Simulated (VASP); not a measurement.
# TiO (P1) in VASP: relaxation of cell and atoms with PBEsol

Aim: the relaxation of cell and atoms of TiO with PBEsol.

All numbers are computed with VASP 6.6.1; they aren't measurements. Logs are shortened: lines on timing, memory, paths and dates and some standing lists are left out, and cuts for length are marked.

### Step 1. The cell of the first run

The typed cell holds 4 atoms: a = 2.852 Å, b = 2.852 Å, c = 5.568 Å, α = 90.00°, β = 90.00°, γ = 120.00°.

### Step 2. Relaxation of cell and atoms, PBEsol

INCAR reads:

```
PREC = Accurate
ENCUT = 600
EDIFF = 1E-6
ISMEAR = 0
SIGMA = 0.1
LREAL = False
LASPH = True
NELM = 60
ALGO = Normal
ISIF = 3
LWAVE = False
LCHARG = False
GGA = PS
IBRION = 2
NSW = 100
EDIFFG = -0.005
```

KPOINTS reads:

```
Automatic mesh
0
Gamma
  12 12 4
```

POSCAR reads:

```
TiO
1.0
    2.8516080131      0.0000000000      0.0000000000
   -1.4258040066      2.4695649810      0.0000000000
    0.0000000000      0.0000000000      5.5675030000
Ti O
2 2
Direct
    0.3513609107      0.6974201945      0.2623449078
    0.5864356228      0.2577735110      0.7413264089
   -0.0080750877      0.0243527728     -0.0198194323
   -0.0170790925     -0.0765522673      0.5204328620
```

Potentials or basis: VASP PAW PBE potentials, release 64 (Ti_sv, O).

The run is started by

```bash
$ cat potpaw_PBE.64/Ti_sv/POTCAR potpaw_PBE.64/O/POTCAR > POTCAR
$ mpirun -np 1 vasp_std > vasp.out
```

OUTCAR:

```text
PREC = Accurate
   ENCUT = 600
   EDIFF = 1E-6
   ISMEAR = 0
   LREAL = False
   LASPH = True
   NELM = 60
   ISIF = 3
   GGA = PS
   IBRION = 2
   NSW = 100
   EDIFFG = -0.005

 ion  position               nearest neighbor table
   1  0.351  0.697  0.262-   4 2.06   4 2.14   3 2.23   3 2.29   3 2.31   4 2.39
   2  0.586  0.258  0.741-   4 1.93   3 1.99   4 2.06   3 2.08   4 2.19   3 2.31
   3  0.992  0.024  0.980-   2 1.99   2 2.08   1 2.23   1 2.29   1 2.31   2 2.31
   4  0.983  0.923  0.520-   2 1.93   2 2.06   1 2.06   1 2.14   2 2.19   1 2.39

  LATTYP: Found a hexagonal cell.
 ALAT       =     2.8516080131
 C/A-ratio  =     1.9524082463

  Lattice vectors:

 A1 = (   2.8516080131,   0.0000000000,   0.0000000000)
 A2 = (  -1.4258040066,   2.4695649810,   0.0000000000)
 A3 = (   0.0000000000,   0.0000000000,   5.5675030000)

Analysis of symmetry for initial positions (statically):
=====================================================================
 Subroutine PRICEL returns:
 Original cell was already a primitive cell.

 Routine SETGRP: Setting up the symmetry group for a
 hexagonal supercell.

 Subroutine GETGRP returns: Found  1 space group operations
 (whereof  1 operations were pure point group operations)
 out of a pool of 24 trial point group operations.

The static configuration has the point symmetry C_1 .

Analysis of symmetry for dynamics (positions and initial velocities):
=====================================================================
 Subroutine PRICEL returns:
 Original cell was already a primitive cell.

 Routine SETGRP: Setting up the symmetry group for a
 hexagonal supercell.

 Subroutine GETGRP returns: Found  1 space group operations
 (whereof  1 operations were pure point group operations)
 out of a pool of 24 trial point group operations.

The dynamic configuration has the point symmetry C_1 .

 Subroutine INISYM returns: Found  1 space group operations
 (whereof  1 operations are pure point group operations),
 and found     1 'primitive' translations

----------------------------------------------------------------------------------------

                                     Primitive cell

  volume of cell :      39.2076

  direct lattice vectors                    reciprocal lattice vectors
     2.851608013  0.000000000  0.000000000     0.350679334  0.202464808  0.000000000
    -1.425804007  2.469564981  0.000000000     0.000000000  0.404929616  0.000000000
     0.000000000  0.000000000  5.567503000     0.000000000  0.000000000  0.179613733

  length of vectors
     2.851608013  2.851608013  5.567503000     0.404929616  0.404929616  0.179613733

  position of ions in fractional coordinates (direct lattice)
     0.351360911  0.697420194  0.262344908
     0.586435623  0.257773511  0.741326409
     0.991924912  0.024352773  0.980180568
     0.982920908  0.923447733  0.520432862

  ion indices of the primitive-cell ions
   primitive index   ion index
                 1           1
                 2           2
                 3           3
                 4           4

----------------------------------------------------------------------------------------

 KPOINTS: Automatic mesh

Automatic generation of k-mesh.
 Grid dimensions read from file:
 generate k-points for:   12   12    4

 Generating k-lattice:

  Cartesian coordinates                     Fractional coordinates (reciprocal lattice)
     0.029223278  0.016872067  0.000000000     0.083333333  0.000000000  0.000000000
     0.000000000  0.033744135  0.000000000     0.000000000  0.083333333  0.000000000
     0.000000000  0.000000000  0.044903433     0.000000000  0.000000000  0.250000000

  Length of vectors
     0.033744135  0.033744135  0.044903433

  Shift w.r.t. Gamma in fractional coordinates (k-lattice)
     0.000000000  0.000000000  0.000000000

 Subroutine IBZKPT returns following result:
 ===========================================

 Found    292 irreducible k-points:

 Following reciprocal coordinates:
            Coordinates               Weight
  0.000000  0.000000  0.000000      1.000000
  0.083333 -0.000000  0.000000      2.000000
  0.000000  0.083333  0.000000      2.000000
 -0.083333  0.083333  0.000000      2.000000
  0.166667  0.000000  0.000000      2.000000
  0.000000  0.166667  0.000000      2.000000
[... 16 lines left out ...]
  0.166667  0.083333  0.000000      2.000000
 -0.083333  0.250000  0.000000      2.000000
 [... further k-points ...]
   k-points           NKPTS =    292   k-points in BZ     NKDIM =    292   number of bands    NBANDS=     22
   number of dos      NEDOS =    301   number of ions     NIONS =      4
   total plane-waves  NPLWV =  27648
   dimension x,y,z NGX =    24 NGY =   24 NGZ =   48
   dimension x,y,z NGXF=    48 NGYF=   48 NGZF=   96
   ions per type =               2   2
   NGX,Y,Z   is equivalent  to a cutoff of  13.99, 13.99, 14.33 a.u.
   NGXF,Y,Z  is equivalent  to a cutoff of  27.98, 27.98, 28.67 a.u.
 SYSTEM =  unknown system
   PREC   = accura    normal or accurate (medium, high low for compatibility)
   ISTART =      0    job   : 0-new  1-cont  2-samecut
   ICHARG =      2    charge: 1-file 2-atom 10-const
   ISPIN  =      1    spin polarized calculation?
   LNONCOLLINEAR =      F non collinear calculations
   LSORBIT =      F    spin-orbit coupling
   LASPH  =      T    aspherical Exc in radial PAW
   ENCUT  =  600.0 eV  44.10 Ry    6.64 a.u.   5.70  5.70 11.12*2*pi/ulx,y,z
   NELM   =     60;   NELMIN=  2; NELMDL= -5     # of ELM steps
   EDIFF  = 0.1E-05   stopping-criterion for ELM
   LREAL  =      F    real-space projection
   EDIFFG = -.5E-02   stopping-criterion for IOM
   NSW    =    100    number of steps for IOM
   IBRION =      2    ionic relax: 0-MD 1-quasi-New 2-CG
   NFREE  =      1    steps in history (QN), initial steepest desc. (CG)
   ISIF   =      3    stress and relaxation
   ISYM   =      2    0-nonsym 1-usesym 2-fastsym
   POTIM  = 0.5000    time-step for ionic-motion
   TEBEG  =    0.0;   TEEND  =   0.0 temperature during run
   PSTRESS=    0.0 pullay stress
   NELECT =      36.0000    total number of electrons
   NUPDOWN=      -1.0000    fix difference up-down
   EMIN   =  10.00;   EMAX   =-10.00  energy-range for DOS
   EFERMI =   0.00;   METHOD = LEGACY
   ISMEAR =     0;   SIGMA  =   0.10  broadening in eV -4-tet -1-fermi 0-gaus
   EFERMI_NEDOS =   21; number of points for ismear=-14 and -15
   IALGO  =     38    algorithm
   IMIX   =      4    mixing-type and parameters
     AMIX     =   0.40;   BMIX     =  1.00
     AMIX_MAG =   1.60;   BMIX_MAG =  1.00
  volume/ion in A,a.u.               =       9.80        66.15
  Fermi-wavevector in a.u.,A,eV,Ry     =   1.591178  3.006890 34.447873  2.531847
  Thomas-Fermi vector in A             =   2.689758
   LORBIT       =      0    0 simple, 1 ext, 2 COOP (PROOUT), +10 PAW based schemes
   GGA     = PS    functional components
   LHFCALC =     F    Hartree Fock is set to
   AEXX    =    0.0000 exact exchange contribution
   IVDW    =     0    specifies the selected vdW correction
   LEPSILON=     F    determine dielectric tensor
   LRPA    =     F    only Hartree local field effects (RPA)
 conjugate gradient relaxation of ions
 non-spin polarized calculation
 Gauss-broadening in eV      SIGMA  =   0.10
  energy-cutoff  :      600.00
  volume of cell :       39.21
 maximum number of plane-waves:      1328
   NGX = 11   NGY = 11   NGZ = 23

--------------------------------------- Ionic step        1  -------------------------------------------

 number of electron      36.0000000 magnetization

 Free energy of the ion-electron system (eV)
  ---------------------------------------------------
  ext. energy  EPLUGINS =         0.00000000
  ---------------------------------------------------
  free energy    TOTEN  =       -36.80331487 eV

  energy without entropy =      -36.79741449  energy(sigma->0) =      -36.80036468

------------------------ aborting loop because EDIFF is reached ----------------------------------------

  FORCE on cell =-STRESS in cart. coord.  units (eV):
  Direction    XX          YY          ZZ          XY          YZ          ZX
  --------------------------------------------------------------------------------------
  -------------------------------------------------------------------------------------
  Total       -0.2354316      0.1199831     -0.9867421      0.5489488     -0.3350608      0.4155813
  in kB       -9.6206523      4.9029757    -40.3221340     22.4321921    -13.6918924     16.9822721
  external PRESSURE =     -15.0132702 kB  Pullay stress =       0.0000000 kB
[... 95 lines left out ...]
  FREE ENERGIE OF THE ION-ELECTRON SYSTEM (eV)
  ---------------------------------------------------
  free  energy   TOTEN  =       -37.2445615297 eV

  energy  without entropy=      -37.2411006412  energy(sigma->0) =      -37.24283109

[... ionic steps 4 to 15 ...]

--------------------------------------- Ionic step       16  -------------------------------------------

 number of electron      36.0000007 magnetization

------------------------ aborting loop because EDIFF is reached ----------------------------------------

  FORCE on cell =-STRESS in cart. coord.  units (eV):
  Direction    XX          YY          ZZ          XY          YZ          ZX
  --------------------------------------------------------------------------------------
  -------------------------------------------------------------------------------------
  Total        0.0058692     -0.0003695      0.0049744      0.0031963      0.0082400      0.0066472
  in kB        0.2498930     -0.0157312      0.2117969      0.1360906      0.3508344      0.2830179
  external PRESSURE =       0.1486529 kB  Pullay stress =       0.0000000 kB
[... 61 lines left out ...]
  energy  without entropy=      -37.4065303533  energy(sigma->0) =      -37.40880231

--------------------------------------- Ionic step       18  -------------------------------------------

 number of electron      36.0000007 magnetization

 Free energy of the ion-electron system (eV)
  ---------------------------------------------------
  ext. energy  EPLUGINS =         0.00000000
  ---------------------------------------------------
  free energy    TOTEN  =       -37.41107914 eV

  energy without entropy =      -37.40653698  energy(sigma->0) =      -37.40880806

 E-fermi :  11.8541     XC(G=0): -13.2631

 val. band max:       11.8403383722   @ k =   0.5000  -0.0000   0.0000
 cond. band min:      11.8900284221   @ k =   0.0000   0.0000   0.0000
 fundamental gap:      0.0496900500
 Fermi energy:        11.8541224280

 k-point     1 :       0.0000    0.0000    0.0000
  band No.  band energies     occupation
      1     -45.7896      2.00000
      2     -45.7329      2.00000
      3     -22.7337      2.00000
      4     -22.1463      2.00000
      5     -21.7177      2.00000
      6     -21.7175      2.00000
[... 574 lines left out ...]
      6     -22.0198      2.00000
[... 14 lines left out ...]
     21      13.1043      0.00000
     22      13.2675      0.00000

 [... further k-points ...]
[... 5 lines left out ...]
  --------------------------------------------------------------------------------------
  -------------------------------------------------------------------------------------
  Total       -0.0050049     -0.0056338     -0.0052735      0.0012458      0.0006672     -0.0004855
  in kB       -0.2130787     -0.2398499     -0.2245142      0.0530404      0.0284067     -0.0206692
  external PRESSURE =      -0.2258142 kB  Pullay stress =       0.0000000 kB
[... 19 lines left out ...]
  FREE ENERGIE OF THE ION-ELECTRON SYSTEM (eV)
  ---------------------------------------------------
  free  energy   TOTEN  =       -37.4110791370 eV

  energy  without entropy=      -37.4065369778  energy(sigma->0) =      -37.40880806

 reached required accuracy - stopping structural energy minimisation
```

It took 18 min on 1 thread of Intel Xeon 6975P-C (Granite Rapids), shared host; peak memory 0.4 GiB.

What came out:

* Free energy: -37.4111 eV
* Relaxed volume: 9.41 Å³/atom
* Relaxed cell: a = 2.821 Å, b = 2.821 Å, c = 5.462 Å, α = 90.00°, β = 90.00°, γ = 120.00°
* Space group after relaxing (to 0.05 Å): P6_3/mmc (No. 194)
* Energy gained by relaxing: 151.9 meV/atom
* Ionic steps: 18
* Pressure after relaxing: 0.0 GPa
* Band gap on the k mesh: zero (band 18 reaches 11.84 eV, above the bottom of band 19 at 11.55 eV)

Forces on the atoms (eV/Å):
```
Ti   0.001  0.000  0.001
Ti  -0.002  0.001  0.000
O    0.002  0.001 -0.001
O   -0.001 -0.001  0.000
```

Step by step:
| step | energy change (eV) | largest force (eV/Å) | pressure (GPa) | volume (Å³) |
| --- | --- | --- | --- | --- |
| 1 | 0.0000 | 2.2150 | -1.50 | 39.21 |
| 2 | -0.4286 | 0.8854 | -4.01 | 38.68 |
| 3 | -0.4412 | 0.8743 | -3.59 | 38.57 |
| 4 | -0.5329 | 0.8045 | 3.92 | 37.22 |
| 5 | -0.5338 | 0.7987 | 5.08 | 37.06 |
| 6 | -0.5940 | 0.4495 | -0.33 | 37.71 |
| 7 | -0.5942 | 0.4646 | -0.47 | 37.74 |
| 8 | -0.6064 | 0.1159 | -0.23 | 37.66 |
| 9 | -0.6064 | 0.1160 | -0.21 | 37.66 |
| 10 | -0.6074 | 0.0438 | 0.23 | 37.59 |
| 11 | -0.6075 | 0.0354 | 0.32 | 37.57 |
| 12 | -0.6077 | 0.0223 | -0.20 | 37.66 |
| 13 | -0.6077 | 0.0226 | -0.17 | 37.66 |
| 14 | -0.6078 | 0.0070 | -0.05 | 37.63 |
| 15 | -0.6078 | 0.0083 | 0.02 | 37.63 |
| 16 | -0.6078 | 0.0078 | 0.01 | 37.63 |
| 17 | -0.6078 | 0.0076 | 0.01 | 37.63 |
| 18 | -0.6078 | 0.0022 | -0.02 | 37.63 |

Final structure:
```yaml
crystal:
  lattice:
    - [2.82071, -0.00017, -0.00017]
    - [-1.41036, 2.44287, 0.00007]
    - [0.00057, 0.00014, 5.46167]
  atoms:
    - { symbol: Ti, position: [0.31143, 0.64244, 0.25106] }
    - { symbol: Ti, position: [0.64492, 0.30905, 0.75107] }
    - { symbol: O, position: [0.97807, 0.97571, 0.00108] }
    - { symbol: O, position: [0.97823, 0.97580, 0.50107] }
```

Caveat: the PAW data sets were made with another functional, which shifts forces and pressure a little; semilocal functionals often make such compounds metallic where correlation or magnetic order opens a gap, which also shifts bond lengths.
